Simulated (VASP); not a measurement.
# ZnH2I4 (P4/mmm) in VASP: relaxation of cell and atoms with PBE

Aim: the relaxation of cell and atoms of ZnH2I4 with PBE.

Program: VASP 6.6.1. These are calculated values, not measurements. Logs are shortened: lines on timing, memory, paths and dates and some standing lists are left out, and cuts for length are marked.

## 1. The cell of the first run

Symmetry: P4/mmm, No. 123, tetragonal system. Conventional cell: a = 7.138 Å, b = 7.138 Å, c = 4.145 Å, α = 90.00°, β = 90.00°, γ = 90.00°. Within 3.1 Å of Zn (site symmetry 4/mmm) lie 4 I at 2.34 Å. H (site symmetry mmm) has 8 I at 3.27 Å and 4 Zn at 4.13 Å and 2 H at 4.14 Å within 4.3 Å. Within 3.1 Å of I (site symmetry m2m) lie 1 Zn at 2.34 Å.

The cell was generated, and may not be a known phase.

## 2. Relaxation of cell and atoms, PBE

INCAR reads:

```
ALGO = Normal
EDIFF = 1E-7
EDIFFG = -0.08
ENCUT = 500
GGA = PE
GGA_COMPAT = False
IBRION = 2
ISIF = 3
ISMEAR = 0
LASPH = True
LCHARG = False
LREAL = False
LWAVE = False
NELM = 120
NELMIN = 4
NSW = 36
PREC = Accurate
SIGMA = 0.15
```

KPOINTS reads:

```
k-points
0
Gamma
  2 2 3
```

POSCAR reads:

```
ZnH2I4
1.0
    7.1378691700      0.0000000000      0.0000000000
    0.0000000000      7.1378691700      0.0000000000
    0.0000000000      0.0000000000      4.1447167300
Zn H I
1 2 4
Direct
    0.0000000000      0.0000000000      0.0000000000
    0.0000000000      0.5000000000      0.5000000000
    0.5000000000      0.0000000000      0.5000000000
    0.2321400000      0.2321400000      0.0000000000
    0.7678600000      0.2321400000      0.0000000000
    0.7678600000      0.7678600000      0.0000000000
    0.2321400000      0.7678600000      0.0000000000
```

Potentials or basis: VASP PAW PBE potentials, release 64 (Zn, H, I).

The run is started by

```sh
$ cat potpaw_PBE.64/Zn/POTCAR potpaw_PBE.64/H/POTCAR potpaw_PBE.64/I/POTCAR > POTCAR
$ mpirun -np 1 vasp_std > vasp.out
```

OUTCAR:

```text
EDIFF = 1E-7
   EDIFFG = -0.08
   ENCUT = 500
   GGA = PE
   IBRION = 2
   ISIF = 3
   ISMEAR = 0
   LASPH = True
   LREAL = False
   NELM = 120
   NELMIN = 4
   NSW = 36
   PREC = Accurate

 ion  position               nearest neighbor table
   1  0.000  0.000  0.000-   4 2.34   5 2.34   6 2.34   7 2.34
   2  0.000  0.500  0.500-
   3  0.500  0.000  0.500-
   4  0.232  0.232  0.000-   1 2.34   5 3.31   7 3.31
   5  0.768  0.232  0.000-   1 2.34   4 3.31   6 3.31
   6  0.768  0.768  0.000-   1 2.34   5 3.31   7 3.31
   7  0.232  0.768  0.000-   1 2.34   4 3.31   6 3.31

  LATTYP: Found a simple tetragonal cell.
 ALAT       =     7.1378691700
 C/A-ratio  =     0.5806658306

  Lattice vectors:

 A1 = (   7.1378691700,   0.0000000000,   0.0000000000)
 A2 = (   0.0000000000,   7.1378691700,   0.0000000000)
 A3 = (   0.0000000000,   0.0000000000,   4.1447167300)

Analysis of symmetry for initial positions (statically):
=====================================================================
 Subroutine PRICEL returns:
 Original cell was already a primitive cell.

 Routine SETGRP: Setting up the symmetry group for a
 simple tetragonal supercell.

 Subroutine GETGRP returns: Found 16 space group operations
 (whereof 16 operations were pure point group operations)
 out of a pool of 16 trial point group operations.

The static configuration has the point symmetry D_4h.

Analysis of symmetry for dynamics (positions and initial velocities):
=====================================================================
 Subroutine PRICEL returns:
 Original cell was already a primitive cell.

 Routine SETGRP: Setting up the symmetry group for a
 simple tetragonal supercell.

 Subroutine GETGRP returns: Found 16 space group operations
 (whereof 16 operations were pure point group operations)
 out of a pool of 16 trial point group operations.

The dynamic configuration has the point symmetry D_4h.

 Subroutine INISYM returns: Found 16 space group operations
 (whereof 16 operations are pure point group operations),
 and found     1 'primitive' translations

----------------------------------------------------------------------------------------

                                     Primitive cell

  volume of cell :     211.1699

  direct lattice vectors                    reciprocal lattice vectors
     7.137869170  0.000000000  0.000000000     0.140097833  0.000000000  0.000000000
     0.000000000  7.137869170  0.000000000     0.000000000  0.140097833  0.000000000
     0.000000000  0.000000000  4.144716730     0.000000000  0.000000000  0.241271012

  length of vectors
     7.137869170  7.137869170  4.144716730     0.140097833  0.140097833  0.241271012

  position of ions in fractional coordinates (direct lattice)
     0.000000000  0.000000000  0.000000000
     0.000000000  0.500000000  0.500000000
     0.500000000  0.000000000  0.500000000
     0.232140000  0.232140000  0.000000000
     0.767860000  0.232140000  0.000000000
     0.767860000  0.767860000  0.000000000
     0.232140000  0.767860000  0.000000000

  ion indices of the primitive-cell ions
   primitive index   ion index
                 1           1
                 2           2
                 3           3
                 4           4
                 5           5
                 6           6
                 7           7

----------------------------------------------------------------------------------------

 KPOINTS: k-points

Automatic generation of k-mesh.
 Grid dimensions read from file:
 generate k-points for:    2    2    3

 Generating k-lattice:

  Cartesian coordinates                     Fractional coordinates (reciprocal lattice)
     0.070048916  0.000000000  0.000000000     0.500000000  0.000000000  0.000000000
     0.000000000  0.070048916  0.000000000     0.000000000  0.500000000  0.000000000
     0.000000000  0.000000000  0.080423671     0.000000000  0.000000000  0.333333333

  Length of vectors
     0.070048916  0.070048916  0.080423671

  Shift w.r.t. Gamma in fractional coordinates (k-lattice)
     0.000000000  0.000000000  0.000000000

 Subroutine IBZKPT returns following result:
 ===========================================

 Found      6 irreducible k-points:

 Following reciprocal coordinates:
            Coordinates               Weight
  0.000000  0.000000  0.000000      1.000000
  0.500000  0.000000  0.000000      2.000000
  0.500000  0.500000  0.000000      1.000000
  0.000000  0.000000  0.333333      2.000000
  0.500000  0.000000  0.333333      4.000000
  0.500000  0.500000  0.333333      2.000000
   k-points           NKPTS =      6   k-points in BZ     NKDIM =      6   number of bands    NBANDS=     25
   number of dos      NEDOS =    301   number of ions     NIONS =      7
   total plane-waves  NPLWV =  87480
   dimension x,y,z NGX =    54 NGY =   54 NGZ =   30
   dimension x,y,z NGXF=   108 NGYF=  108 NGZF=   60
   ions per type =               1   2   4
   NGX,Y,Z   is equivalent  to a cutoff of  12.58, 12.58, 12.03 a.u.
   NGXF,Y,Z  is equivalent  to a cutoff of  25.15, 25.15, 24.07 a.u.
 SYSTEM =  unknown system
   PREC   = accura    normal or accurate (medium, high low for compatibility)
   ISTART =      0    job   : 0-new  1-cont  2-samecut
   ICHARG =      2    charge: 1-file 2-atom 10-const
   ISPIN  =      1    spin polarized calculation?
   LNONCOLLINEAR =      F non collinear calculations
   LSORBIT =      F    spin-orbit coupling
   LASPH  =      T    aspherical Exc in radial PAW
   ENCUT  =  500.0 eV  36.75 Ry    6.06 a.u.  13.01 13.01  7.56*2*pi/ulx,y,z
   NELM   =    120;   NELMIN=  4; NELMDL= -5     # of ELM steps
   EDIFF  = 0.1E-06   stopping-criterion for ELM
   LREAL  =      F    real-space projection
   EDIFFG = -.8E-01   stopping-criterion for IOM
   NSW    =     36    number of steps for IOM
   IBRION =      2    ionic relax: 0-MD 1-quasi-New 2-CG
   NFREE  =      1    steps in history (QN), initial steepest desc. (CG)
   ISIF   =      3    stress and relaxation
   ISYM   =      2    0-nonsym 1-usesym 2-fastsym
   POTIM  = 0.5000    time-step for ionic-motion
   TEBEG  =    0.0;   TEEND  =   0.0 temperature during run
   PSTRESS=    0.0 pullay stress
   NELECT =      42.0000    total number of electrons
   NUPDOWN=      -1.0000    fix difference up-down
   EMIN   =  10.00;   EMAX   =-10.00  energy-range for DOS
   EFERMI =   0.00;   METHOD = LEGACY
   ISMEAR =     0;   SIGMA  =   0.15  broadening in eV -4-tet -1-fermi 0-gaus
   EFERMI_NEDOS =   21; number of points for ismear=-14 and -15
   IALGO  =     38    algorithm
   IMIX   =      4    mixing-type and parameters
     AMIX     =   0.40;   BMIX     =  1.00
     AMIX_MAG =   1.60;   BMIX_MAG =  1.00
  volume/ion in A,a.u.               =      30.17       203.58
  Fermi-wavevector in a.u.,A,eV,Ry     =   0.955610  1.805841 12.424705  0.913190
  Thomas-Fermi vector in A             =   2.084463
   LORBIT       =      0    0 simple, 1 ext, 2 COOP (PROOUT), +10 PAW based schemes
   GGA     = PE    functional components
   LHFCALC =     F    Hartree Fock is set to
   AEXX    =    0.0000 exact exchange contribution
   IVDW    =     0    specifies the selected vdW correction
   LEPSILON=     F    determine dielectric tensor
   LRPA    =     F    only Hartree local field effects (RPA)
 conjugate gradient relaxation of ions
 non-spin polarized calculation
 Gauss-broadening in eV      SIGMA  =   0.15
  energy-cutoff  :      500.00
  volume of cell :      211.17
 maximum number of plane-waves:      5404
 NGX is ok and might be reduce to    54

--------------------------------------- Ionic step        1  -------------------------------------------

 number of electron      41.9999995 magnetization

 Free energy of the ion-electron system (eV)
  ---------------------------------------------------
  ext. energy  EPLUGINS =         0.00000000
  ---------------------------------------------------
  free energy    TOTEN  =        -7.29601858 eV

  energy without entropy =       -7.24012912  energy(sigma->0) =       -7.26807385

------------------------ aborting loop because EDIFF is reached ----------------------------------------

  FORCE on cell =-STRESS in cart. coord.  units (eV):
  Direction    XX          YY          ZZ          XY          YZ          ZX
  --------------------------------------------------------------------------------------
  -------------------------------------------------------------------------------------
  Total       13.4968060     13.4968060      0.6855820      0.0000000      0.0000000     -0.0000000
  in kB      102.4022663    102.4022663      5.2016119      0.0000000      0.0000000     -0.0000000
  external PRESSURE =      70.0020482 kB  Pullay stress =       0.0000000 kB
[... 104 lines left out ...]
  FREE ENERGIE OF THE ION-ELECTRON SYSTEM (eV)
  ---------------------------------------------------
  free  energy   TOTEN  =        -8.6501191015 eV

  energy  without entropy=       -8.5250773473  energy(sigma->0) =       -8.58759822

[... ionic steps 4 to 7 ...]

--------------------------------------- Ionic step        8  -------------------------------------------

 number of electron      42.0000034 magnetization

------------------------ aborting loop because EDIFF is reached ----------------------------------------

  FORCE on cell =-STRESS in cart. coord.  units (eV):
  Direction    XX          YY          ZZ          XY          YZ          ZX
  --------------------------------------------------------------------------------------
  -------------------------------------------------------------------------------------
  Total        0.6165120      0.6165120     -0.1117947      0.0000000      0.0000000      0.0000000
  in kB        4.3155944      4.3155944     -0.7825646      0.0000000      0.0000000      0.0000000
  external PRESSURE =       2.6162081 kB  Pullay stress =       0.0000000 kB
[... 67 lines left out ...]
  energy  without entropy=       -8.5899664375  energy(sigma->0) =       -8.66219767

--------------------------------------- Ionic step       10  -------------------------------------------

 number of electron      42.0000027 magnetization

 Free energy of the ion-electron system (eV)
  ---------------------------------------------------
  ext. energy  EPLUGINS =         0.00000000
  ---------------------------------------------------
  free energy    TOTEN  =        -8.73822117 eV

  energy without entropy =       -8.59991057  energy(sigma->0) =       -8.66906587

 E-fermi :   1.3547     XC(G=0):  -7.6841

 val. band max:        1.3246836546   @ k =   0.5000   0.0000   0.0000
 cond. band min:       1.3592502095   @ k =   0.5000   0.0000   0.0000
 fundamental gap:      0.0345665549
 Fermi energy:         1.3547174063

 k-point     1 :       0.0000    0.0000    0.0000
  band No.  band energies     occupation
      1     -11.5503      2.00000
      2     -10.8334      2.00000
      3     -10.8334      2.00000
      4     -10.3448      2.00000
      5      -5.9518      2.00000
      6      -5.8937      2.00000
[... 191 lines left out ...]
  FREE ENERGIE OF THE ION-ELECTRON SYSTEM (eV)
  ---------------------------------------------------
  free  energy   TOTEN  =        -8.7382211704 eV

  energy  without entropy=       -8.5999105690  energy(sigma->0) =       -8.66906587

 reached required accuracy - stopping structural energy minimisation
```

Run time: 6.6 min. Hardware: 1 thread of Intel Xeon (Emerald Rapids), shared host; peak memory 0.31 GiB.

Results:

| Property | Result |
| --- | --- |
| Free energy | -8.7382 eV |
| Relaxed volume | 32.91 Å³/atom |
| Relaxed cell | a = 7.327 Å, b = 7.327 Å, c = 4.291 Å, α = 90.00°, β = 90.00°, γ = 90.00° |
| Space group after relaxing (to 0.1 Å) | P4/mmm (No. 123) |
| Energy gained by relaxing | 206.0 meV/atom |
| Ionic steps | 10 |
| Pressure after relaxing | -0.1 GPa |
| Largest force after relaxing | 0.009 eV/Å |
| Band gap on the k mesh | zero (bands 21 and 22 overlap by 0.11 eV) |

Forces on the atoms (eV/Å):
```
Zn   0.000  0.000  0.000
H    0.000  0.000  0.000
H    0.000  0.000  0.000
I    0.006  0.006  0.000
I   -0.006  0.006  0.000
I   -0.006 -0.006  0.000
I    0.006 -0.006  0.000
```

Step by step:
| step | energy change (eV) | largest force (eV/Å) | pressure (GPa) | volume (Å³) |
| --- | --- | --- | --- | --- |
| 1 | 0.0000 | 3.3167 | 7.00 | 211.17 |
| 2 | -1.1803 | 0.4084 | -1.75 | 253.47 |
| 3 | -1.3541 | 0.2218 | -0.24 | 239.20 |
| 4 | -1.3538 | 0.2558 | -0.16 | 238.62 |
| 5 | -1.3728 | 0.2442 | -0.13 | 237.35 |
| 6 | -1.4163 | 0.2070 | 0.00 | 233.51 |
| 7 | -1.4272 | 0.1112 | 0.51 | 225.63 |
| 8 | -1.4360 | 0.1606 | 0.26 | 228.88 |
| 9 | -1.4384 | 0.1014 | -0.30 | 231.59 |
| 10 | -1.4422 | 0.0091 | -0.06 | 230.38 |

Final structure:
```cif
data_structure
_symmetry_space_group_name_H-M 'P 1'
_symmetry_Int_Tables_number 1
_cell_length_a 7.3272
_cell_length_b 7.3272
_cell_length_c 4.2912
_cell_angle_alpha 90.000
_cell_angle_beta 90.000
_cell_angle_gamma 90.000
_cell_volume 230.38
loop_
_atom_site_label
_atom_site_type_symbol
_atom_site_fract_x
_atom_site_fract_y
_atom_site_fract_z
_atom_site_occupancy
Zn1 Zn 0.00000 0.00000 0.00000 1
H1 H 0.00000 0.50000 0.50000 1
H2 H 0.50000 0.00000 0.50000 1
I1 I 0.25214 0.25214 0.00000 1
I2 I 0.74786 0.25214 0.00000 1
I3 I 0.74786 0.74786 0.00000 1
I4 I 0.25214 0.74786 0.00000 1
```

Caveat: the k points lie up to 0.49 Å⁻¹ apart in the final cell; semilocal functionals underestimate gaps, and a narrow one can read as zero; spin-orbit coupling is left out, which moves the levels of the heavy elements.

The gap in the log of VASP goes by the Fermi energy; the results here count the filled bands.